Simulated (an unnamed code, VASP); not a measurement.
Given: the input of a run of VASP 6.6.1 on Sn.

INCAR

```
PREC = Accurate
ENCUT = 600
EDIFF = 1E-6
ISMEAR = -1
SIGMA = 0.05
LREAL = F
LASPH = T
NELM = 60
ALGO = Normal
ISIF = 3
LWAVE = F
LCHARG = F
GGA = PS
IBRION = 2
NSW = 60
EDIFFG = -0.01
```

File KPOINTS:

```
Automatic mesh
0
Gamma
  9 9 9
```

File POSCAR:

```
Sn
1.0
   -2.9401404553      2.9401404553      1.5993019889
    2.9401404553     -2.9401404553      1.5993019889
    2.9401404553      2.9401404553     -1.5993019889
Sn
2
Direct
    0.0000000000      0.0000000000      0.0000000000
    0.7500000000      0.2500000000      0.5000000000
```

Potentials or basis: VASP PAW PBE potentials, release 64 (Sn_d).

Command:

```sh
$ cat potpaw_PBE.64/Sn_d/POTCAR > POTCAR
$ mpirun -np 1 vasp_std > vasp.out
```

Translate it to the unnamed code. Potentials there: unnamed-code PAW.

As run (the cutoff follows the program's own potentials):

File input.yaml:

```yaml
crystal:
  lattice:
    - [-2.9401404553, 2.9401404553, 1.5993019889]
    - [2.9401404553, -2.9401404553, 1.5993019889]
    - [2.9401404553, 2.9401404553, -1.5993019889]
  atoms:
    - { symbol: Sn, position: [0.0, 0.0, 0.0] }
    - { symbol: Sn, position: [0.75, 0.25, 0.5] }
hamiltonian:
  xc: pbesol
  pseudopotentials: { kind: paw }
kpoints:
  mp_grid: { grid: [9, 9, 9] }
scf:
  occupations: { method: fermi_dirac, width: 0.05 }
output:
  forces: true
  stress: true
relax:
  f_tol: 0.01
  max_steps: 40
  cell: { stress_tol: 0.05 }
```

Potentials or basis: unnamed-code PAW.

Command:

```sh
$ dft run input.yaml --threads 2 --pin off --max-ram 5632MiB --backend cpu --events-out ev --progress --plain --runs-dir out
```

Both were run:

|  | VASP | unnamed code | unnamed code less VASP |
| --- | --- | --- | --- |
| relaxed volume (Å³/atom) | 26.87 | 26.89 | +0.019 |
| relaxed length of the cell vector where the two differ most in proportion (Å) | 4.418 | 4.419 | +0.0005 |

VASP's potentials were made for PBE, not for PBEsol.

Noted on the unnamed code's run: the plane-wave basis is chosen anew once the cell has moved, so the energies of steps on either side of that aren't comparable.

How long it took:

- unnamed code: 22 s of wall time on 2 threads of an Intel Xeon at 2.5 GHz (Skylake/Cascade Lake), started by `dft run input.yaml --threads 2 --pin off --max-ram 5632MiB --backend cpu --events-out ev --progress --plain --runs-dir out`.

Each time is that of a single run on a shared host, so it is rough. The unnamed code's time covers its whole relaxation, of 5 steps. The unnamed code was a development build. These times show the scale of the cost.
